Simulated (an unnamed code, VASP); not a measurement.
In3Sb2As in VASP and in the unnamed code

File INCAR:

```
SYSTEM = In3Sb2As
ALGO = Normal
EDIFF = 1E-6
EDIFFG = -0.08
ENCUT = 600
GGA = PE
IBRION = 2
ISIF = 3
ISMEAR = 0
LASPH = .True.
LCHARG = .False.
LREAL = .False.
LWAVE = .False.
NELM = 60
NSW = 36
PREC = Accurate
SIGMA = 0.2
```

The input KPOINTS:

```
k-points
0
Gamma
  4 4 4
  0 0 0
```

POSCAR

```
In3Sb2As
1.0
   -3.2786699800      3.2786699800      4.5150117900
    3.2786699800     -3.2786699800      4.5150117900
    3.2786699800      3.2786699800     -4.5150117900
In Sb As
3 2 1
Direct
    0.5000000000      0.0000000000      0.5000000000
    0.0000000000      0.5000000000      0.5000000000
    0.5000000000      0.5000000000      0.0000000000
    0.7500000000      0.2500000000      0.5000000000
    0.2500000000      0.7500000000      0.5000000000
    0.0000000000      0.0000000000      0.0000000000
```

Input for the unnamed code:

```yaml
crystal:
  lattice:
    - [-3.27866998, 3.27866998, 4.51501179]
    - [3.27866998, -3.27866998, 4.51501179]
    - [3.27866998, 3.27866998, -4.51501179]
  atoms:
    - { symbol: In, position: [0.5, 0.0, 0.5] }
    - { symbol: In, position: [0.0, 0.5, 0.5] }
    - { symbol: In, position: [0.5, 0.5, 0.0] }
    - { symbol: Sb, position: [0.75, 0.25, 0.5] }
    - { symbol: Sb, position: [0.25, 0.75, 0.5] }
    - { symbol: As, position: [0.0, 0.0, 0.0] }
basis:
  ecutwfc: 420
kpoints:
  mp_grid: { grid: [4, 4, 4] }
hamiltonian:
  xc: pbe
scf:
  occupations: { method: gaussian, width: 0.2 }
  lower_state_search: "off"
output:
  forces: true
  stress: true
  eigenvalues: true
relax:
  adjacent_minimum: "off"
  f_tol: 0.08
  max_steps: 16
  cell: { stress_tol: 0.8 }
```

Alike in both runs: task relaxation of cell and atoms; functional PBE; k mesh 4 × 4 × 4; occupations gaussian, width 0.2 eV; no spin polarisation.

|  | VASP | unnamed code |
| --- | --- | --- |
| version | VASP 6.6.1 | unnamed code |
| potentials or method | VASP PAW PBE potentials, release 64 (In_d, Sb, As) | scalar-relativistic, plane waves, PAW |
| plane-wave cutoff (eV) | 600 | 420 |
| valence electrons in the cell | 54 | 84 |

```csv
,VASP,unnamed code,unnamed code less VASP
"gap on the k mesh at the Fermi level, each at its own relaxed structure (eV)",none,none,-
relaxed volume (Å³/atom),31.49,31.52,+0.038
relaxed length of the cell vector where the two differ most in proportion (Å),7.136,7.137,+0.0014
```

A gap of «none» marks a metal or a gap that the smearing closes. VASP's potentials hold 54 valence electrons a cell and the unnamed code's 84, so a difference there can come from the potentials and not from the codes.

Spin-orbit coupling is off throughout.

Time and hardware:

|  | VASP | unnamed code |
| --- | --- | --- |
| wall time | not given | 98 s |
| run on | 1 core | 1 thread |
| processor | Intel Xeon Platinum 8488C (Sapphire Rapids) | Arm Neoverse V1 |
| launch command | `mpirun -np 1 vasp_std > vasp.out` | `dft run input.yaml --threads 1 --pin off --max-ram 2560MiB --backend cpu --events-out ev --progress --plain --runs-dir out` |

Each time is that of a single run on a host shared with other jobs, which can slow it. The unnamed code's time covers its whole relaxation, of 11 steps. The unnamed code was a development build.
